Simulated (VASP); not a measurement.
# AcCuGe (P-6m2) in VASP: further runs

Runs on AcCuGe. Level: PBEsol. Tasks: single point, relaxation of shape and atoms at fixed volume.

All numbers are computed with VASP 6.6.1; they aren't measurements. Logs are shortened: lines on timing, memory, paths and dates and some standing lists are left out, and cuts for length are marked.

## Step 1: The cell of the first run

Symmetry: P-6m2, No. 187, hexagonal system. The conventional cell has a = 4.267 Å, b = 4.267 Å, c = 4.364 Å, α = 90.00°, β = 90.00°, γ = 120.00°. Ac (site symmetry -6m2) has 6 Cu at 3.29 Å and 6 Ge at 3.29 Å and 8 Ac at 4.27 to 4.36 Å within 4.4 Å. Cu (site symmetry -6m2) has 3 Ge at 2.46 Å and 6 Ac at 3.29 Å within 3.3 Å. Ge (site symmetry -6m2) has 3 Cu at 2.46 Å and 6 Ac at 3.29 Å within 3.3 Å.

## Step 2: Single point, PBEsol

INCAR

```
SYSTEM = AcCuGe
PREC = Accurate
ENCUT = 520
EDIFF = 1E-7
ISMEAR = 0
SIGMA = 0.05
LREAL = .FALSE.
LASPH = .TRUE.
NELM = 100
ALGO = Normal
ISIF = 2
LWAVE = .FALSE.
LCHARG = .TRUE.
GGA = PS
LELF = .TRUE.
LVHAR = .TRUE.
NBANDS = 25
```

KPOINTS

```
Automatic mesh
0
G
  8 8 8
  0 0 0
```

POSCAR

```
AcCuGe
1.0
    4.2671416075      0.0000000000      0.0000000000
   -2.1335708037      3.6954530336      0.0000000000
    0.0000000000      0.0000000000      4.3636217434
Ac Cu Ge
1 1 1
Direct
    0.0000000000      0.0000000000      0.0000000000
    0.6666666667      0.3333333333      0.5000000000
    0.3333333333      0.6666666667      0.5000000000
```

Potentials or basis: VASP PAW PBE potentials, release 64 (Ac, Cu, Ge_d).

Started as:

```sh
> cat potpaw_PBE.64/Ac/POTCAR potpaw_PBE.64/Cu/POTCAR potpaw_PBE.64/Ge_d/POTCAR > POTCAR
> mpirun -np 1 vasp_std > vasp.out
```

OUTCAR:

```text
SYSTEM = AcCuGe
   PREC = Accurate
   ENCUT = 520
   EDIFF = 1E-7
   ISMEAR = 0
   LREAL = .FALSE.
   LASPH = .TRUE.
   NELM = 100
   ISIF = 2
   GGA = PS

 ion  position               nearest neighbor table
   1  0.000  0.000  0.000-   3 3.29   3 3.29   3 3.29   3 3.29   3 3.29   3 3.29
   2  0.667  0.333  0.500-   3 2.46   3 2.46   3 2.46
   3  0.333  0.667  0.500-   2 2.46   2 2.46   2 2.46   1 3.29   1 3.29   1 3.29   1 3.29   1 3.29
                             1 3.29

  LATTYP: Found a hexagonal cell.
 ALAT       =     4.2671416075
 C/A-ratio  =     1.0226100150

  Lattice vectors:

 A1 = (   4.2671416075,   0.0000000000,   0.0000000000)
 A2 = (  -2.1335708037,   3.6954530336,   0.0000000000)
 A3 = (   0.0000000000,   0.0000000000,   4.3636217434)

Analysis of symmetry for initial positions (statically):
=====================================================================
 Subroutine PRICEL returns:
 Original cell was already a primitive cell.

 Routine SETGRP: Setting up the symmetry group for a
 hexagonal supercell.

 Subroutine GETGRP returns: Found 12 space group operations
 (whereof 12 operations were pure point group operations)
 out of a pool of 24 trial point group operations.

The static configuration has the point symmetry D_3h.

Analysis of symmetry for dynamics (positions and initial velocities):
=====================================================================
 Subroutine PRICEL returns:
 Original cell was already a primitive cell.

 Routine SETGRP: Setting up the symmetry group for a
 hexagonal supercell.

 Subroutine GETGRP returns: Found 12 space group operations
 (whereof 12 operations were pure point group operations)
 out of a pool of 24 trial point group operations.

The dynamic configuration has the point symmetry D_3h.

 Subroutine INISYM returns: Found 12 space group operations
 (whereof 12 operations are pure point group operations),
 and found     1 'primitive' translations

----------------------------------------------------------------------------------------

                                     Primitive cell

  volume of cell :      68.8100

  direct lattice vectors                    reciprocal lattice vectors
     4.267141608  0.000000000  0.000000000     0.234348914  0.135301408  0.000000000
    -2.133570804  3.695453034  0.000000000     0.000000000  0.270602817  0.000000000
     0.000000000  0.000000000  4.363621743     0.000000000  0.000000000  0.229167434

  length of vectors
     4.267141608  4.267141607  4.363621743     0.270602817  0.270602817  0.229167434

  position of ions in fractional coordinates (direct lattice)
     0.000000000  0.000000000  0.000000000
     0.666666667  0.333333333  0.500000000
     0.333333333  0.666666667  0.500000000

  ion indices of the primitive-cell ions
   primitive index   ion index
                 1           1
                 2           2
                 3           3

----------------------------------------------------------------------------------------

 KPOINTS: Automatic mesh

Automatic generation of k-mesh.
 Grid dimensions read from file:
 generate k-points for:    8    8    8

 Generating k-lattice:

  Cartesian coordinates                     Fractional coordinates (reciprocal lattice)
     0.029293614  0.016912676  0.000000000     0.125000000 -0.000000000  0.000000000
     0.000000000  0.033825352  0.000000000     0.000000000  0.125000000  0.000000000
     0.000000000  0.000000000  0.028645929     0.000000000  0.000000000  0.125000000

  Length of vectors
     0.033825352  0.033825352  0.028645929

  Shift w.r.t. Gamma in fractional coordinates (k-lattice)
     0.000000000  0.000000000  0.000000000

 Subroutine IBZKPT returns following result:
 ===========================================

 Found     50 irreducible k-points:

 Following reciprocal coordinates:
            Coordinates               Weight
  0.000000  0.000000  0.000000      1.000000
  0.125000  0.000000  0.000000      6.000000
  0.250000  0.000000  0.000000      6.000000
  0.375000  0.000000  0.000000      6.000000
  0.500000  0.000000  0.000000      3.000000
  0.125000  0.125000  0.000000      6.000000
[... 16 lines left out ...]
  0.250000  0.000000  0.250000     12.000000
  0.375000  0.000000  0.250000     12.000000
 [... further k-points ...]
   k-points           NKPTS =     50   k-points in BZ     NKDIM =     50   number of bands    NBANDS=     25
   number of dos      NEDOS =    301   number of ions     NIONS =      3
   total plane-waves  NPLWV =  32768
   dimension x,y,z NGX =    32 NGY =   32 NGZ =   32
   dimension x,y,z NGXF=    64 NGYF=   64 NGZF=   64
   ions per type =               1   1   1
   NGX,Y,Z   is equivalent  to a cutoff of  12.47, 12.47, 12.19 a.u.
   NGXF,Y,Z  is equivalent  to a cutoff of  24.93, 24.93, 24.38 a.u.
 SYSTEM =  AcCuGe
   PREC   = accura    normal or accurate (medium, high low for compatibility)
   ISTART =      0    job   : 0-new  1-cont  2-samecut
   ICHARG =      2    charge: 1-file 2-atom 10-const
   ISPIN  =      1    spin polarized calculation?
   LNONCOLLINEAR =      F non collinear calculations
   LSORBIT =      F    spin-orbit coupling
   LASPH  =      T    aspherical Exc in radial PAW
   ENCUT  =  520.0 eV  38.22 Ry    6.18 a.u.   7.93  7.93  8.11*2*pi/ulx,y,z
   NELM   =    100;   NELMIN=  2; NELMDL= -5     # of ELM steps
   EDIFF  = 0.1E-06   stopping-criterion for ELM
   LREAL  =      F    real-space projection
   EDIFFG = 0.1E-05   stopping-criterion for IOM
   NSW    =      0    number of steps for IOM
   IBRION =     -1    ionic relax: 0-MD 1-quasi-New 2-CG
   NFREE  =      0    steps in history (QN), initial steepest desc. (CG)
   ISIF   =      2    stress and relaxation
   ISYM   =      2    0-nonsym 1-usesym 2-fastsym
   POTIM  = 0.5000    time-step for ionic-motion
   TEBEG  =    0.0;   TEEND  =   0.0 temperature during run
   PSTRESS=    0.0 pullay stress
   NELECT =      36.0000    total number of electrons
   NUPDOWN=      -1.0000    fix difference up-down
   EMIN   =  10.00;   EMAX   =-10.00  energy-range for DOS
[... 5 lines left out ...]
     AMIX     =   0.40;   BMIX     =  1.00
     AMIX_MAG =   1.60;   BMIX_MAG =  1.00
  volume/ion in A,a.u.               =      22.94       154.78
  Fermi-wavevector in a.u.,A,eV,Ry     =   1.319143  2.492818 23.676001  1.740137
  Thomas-Fermi vector in A             =   2.449062
   LORBIT       =      0    0 simple, 1 ext, 2 COOP (PROOUT), +10 PAW based schemes
   GGA     = PS    functional components
   LHFCALC =     F    Hartree Fock is set to
   AEXX    =    0.0000 exact exchange contribution
   IVDW    =     0    specifies the selected vdW correction
   LEPSILON=     F    determine dielectric tensor
   LRPA    =     F    only Hartree local field effects (RPA)
 non-spin polarized calculation
 Gauss-broadening in eV      SIGMA  =   0.05
  energy-cutoff  :      520.00
  volume of cell :       68.81
 maximum number of plane-waves:      1872
 NGX is ok and might be reduce to    32
   NGX = 15   NGY = 15   NGZ = 17

 number of electron      35.9999975 magnetization

 Free energy of the ion-electron system (eV)
  ---------------------------------------------------
  ext. energy  EPLUGINS =         0.00000000
  ---------------------------------------------------
  free energy    TOTEN  =       -15.52277960 eV

  energy without entropy =      -15.52086624  energy(sigma->0) =      -15.52182292

 E-fermi :   6.8556     XC(G=0): -10.9440

 val. band max:        6.8492876238   @ k =   0.5000   0.0000   0.1250
 cond. band min:       6.8816423920   @ k =   0.3750   0.0000   0.0000
 fundamental gap:      0.0323547682
 Fermi energy:         6.8556304652

 k-point     1 :       0.0000    0.0000    0.0000
  band No.  band energies     occupation
      1     -28.0105      2.00000
      2     -16.7041      2.00000
      3     -16.7041      2.00000
      4     -16.7019      2.00000
      5     -16.6990      2.00000
      6     -16.6990      2.00000
[... 17 lines left out ...]
     24      11.0854      0.00000
     25      11.8065      0.00000

 k-point     2 :       0.1250    0.0000    0.0000
  band No.  band energies     occupation
      1     -28.0062      2.00000
      2     -16.7043      2.00000
      3     -16.7037      2.00000
      4     -16.7015      2.00000
      5     -16.6994      2.00000
      6     -16.6991      2.00000
[... 17 lines left out ...]
     24      11.2060      0.00000
     25      12.0171      0.00000

 k-point     3 :       0.2500    0.0000    0.0000
  band No.  band energies     occupation
      1     -27.9960      2.00000
      2     -16.7047      2.00000
      3     -16.7026      2.00000
      4     -16.7006      2.00000
      5     -16.7005      2.00000
      6     -16.6993      2.00000
[... 17 lines left out ...]
     24      10.7938      0.00000
     25      12.0183      0.00000

 k-point     4 :       0.3750    0.0000    0.0000
  band No.  band energies     occupation
      1     -27.9857      2.00000
      2     -16.7051      2.00000
      3     -16.7015      2.00000
      4     -16.7015      2.00000
      5     -16.6997      2.00000
      6     -16.6995      2.00000
[... 17 lines left out ...]
     24      11.4165      0.00000
     25      12.4850      0.00000

 k-point     5 :       0.5000    0.0000    0.0000
  band No.  band energies     occupation
      1     -27.9814      2.00000
      2     -16.7053      2.00000
      3     -16.7019      2.00000
      4     -16.7011      2.00000
      5     -16.6996      2.00000
      6     -16.6993      2.00000
[... 17 lines left out ...]
     24      11.6235      0.00000
     25      12.0111      0.00000

 k-point     6 :       0.1250    0.1250    0.0000
  band No.  band energies     occupation
      1     -27.9990      2.00000
      2     -16.7044      2.00000
      3     -16.7031      2.00000
      4     -16.7009      2.00000
      5     -16.7001      2.00000
      6     -16.6993      2.00000
[... 17 lines left out ...]
     24      11.6861      0.00000
     25      11.8926      0.00000
[... 393 lines left out ...]
 k-point    21 :       0.0000    0.0000    0.2500
  band No.  band energies     occupation
      1     -28.0044      2.00000
      2     -16.7038      2.00000
      3     -16.7038      2.00000
      4     -16.7007      2.00000
      5     -16.6997      2.00000
      6     -16.6997      2.00000
[... 17 lines left out ...]
     24      10.4758      0.00000
     25      11.7126      0.00000

 k-point    22 :       0.1250    0.0000    0.2500
  band No.  band energies     occupation
      1     -28.0003      2.00000
      2     -16.7041      2.00000
      3     -16.7034      2.00000
      4     -16.7003      2.00000
      5     -16.6999      2.00000
      6     -16.6998      2.00000
[... 17 lines left out ...]
     24      10.9923      0.00000
     25      12.0311      0.00000

 k-point    23 :       0.2500    0.0000    0.2500
  band No.  band energies     occupation
      1     -27.9903      2.00000
      2     -16.7048      2.00000
      3     -16.7024      2.00000
      4     -16.7003      2.00000
      5     -16.7001      2.00000
      6     -16.6993      2.00000
[... 17 lines left out ...]
     24      11.8433      0.00000
     25      11.8897      0.00000

 k-point    24 :       0.3750    0.0000    0.2500
  band No.  band energies     occupation
      1     -27.9802      2.00000
      2     -16.7056      2.00000
      3     -16.7015      2.00000
      4     -16.7006      2.00000
      5     -16.7004      2.00000
      6     -16.6984      2.00000
[... 17 lines left out ...]
     24      12.3001      0.00000
     25      12.3945      0.00000

 [... further k-points ...]

------------------------ aborting loop because EDIFF is reached ----------------------------------------

  FORCE on cell =-STRESS in cart. coord.  units (eV):
  Direction    XX          YY          ZZ          XY          YZ          ZX
  --------------------------------------------------------------------------------------
  -------------------------------------------------------------------------------------
  Total        0.2019683      0.2019683      0.1319446      0.0000000      0.0000000      0.0000000
  in kB        4.7026430      4.7026430      3.0722053      0.0000000      0.0000000      0.0000000
  external PRESSURE =       4.1591638 kB  Pullay stress =       0.0000000 kB

 VOLUME and BASIS-vectors are now :
 -----------------------------------------------------------------------------
  energy-cutoff  :      520.00
  volume of cell :       68.81
      direct lattice vectors                 reciprocal lattice vectors
     4.267141608  0.000000000  0.000000000     0.234348914  0.135301408  0.000000000
    -2.133570804  3.695453034  0.000000000     0.000000000  0.270602817  0.000000000
     0.000000000  0.000000000  4.363621743     0.000000000  0.000000000  0.229167434

 POSITION                                       TOTAL-FORCE (eV/Angst)
 -----------------------------------------------------------------------------------
      0.00000      0.00000      0.00000         0.000000      0.000000      0.000000
      2.13357      1.23182      2.18181        -0.000000      0.000000      0.000000
     -0.00000      2.46364      2.18181         0.000000      0.000000      0.000000
 -----------------------------------------------------------------------------------
    total drift:                               -0.000000      0.000000     -0.000000

  FREE ENERGIE OF THE ION-ELECTRON SYSTEM (eV)
  ---------------------------------------------------
  free  energy   TOTEN  =       -15.5227795967 eV

  energy  without entropy=      -15.5208662410  energy(sigma->0) =      -15.52182292
```

Wall time 39 s (1 thread of Intel Xeon 6975P-C (Granite Rapids), shared host); peak memory 0.26 GiB.

What came out:

| Quantity | Value |
| --- | --- |
| Free energy | -15.5228 eV |
| Pressure | 0.4 GPa |
| Band gap on the k mesh | zero (bands 18 and 19 overlap by 1.02 eV) |

Stress tensor (GPa, compression positive):
```
0.47 0.00 0.00
0.00 0.47 0.00
0.00 0.00 0.31
```

Levels at points of the mesh, in eV from the Fermi level:
```tsv
k point	band 14	band 15	band 16	band 17	band 18	band 19	band 20	band 21	band 22	band 23
(0.00, 0.00, 0.00)	-3.15	-3.15	-0.27	-0.27	-0.09	0.03	0.98	3.86	3.86	4.23
(0.50, 0.00, 0.00)	-3.24	-3.20	-3.05	-0.79	-0.46	-0.14	2.62	3.73	3.73	4.54
(0.00, 0.00, 0.50)	-3.19	-3.19	-2.97	0.88	0.88	1.95	1.95	2.08	2.08	2.41
(0.50, 0.00, 0.50)	-3.07	-3.03	-2.82	-1.82	-1.56	0.49	2.96	4.73	5.29	5.33
```

Caveat: the PAW data sets were made with another functional, which shifts forces and pressure a little; spin-orbit coupling is left out, which moves the levels of the heavy elements.

[end of part 1 of 2]

The gap in the log of VASP goes by the Fermi energy; the results here count the filled bands.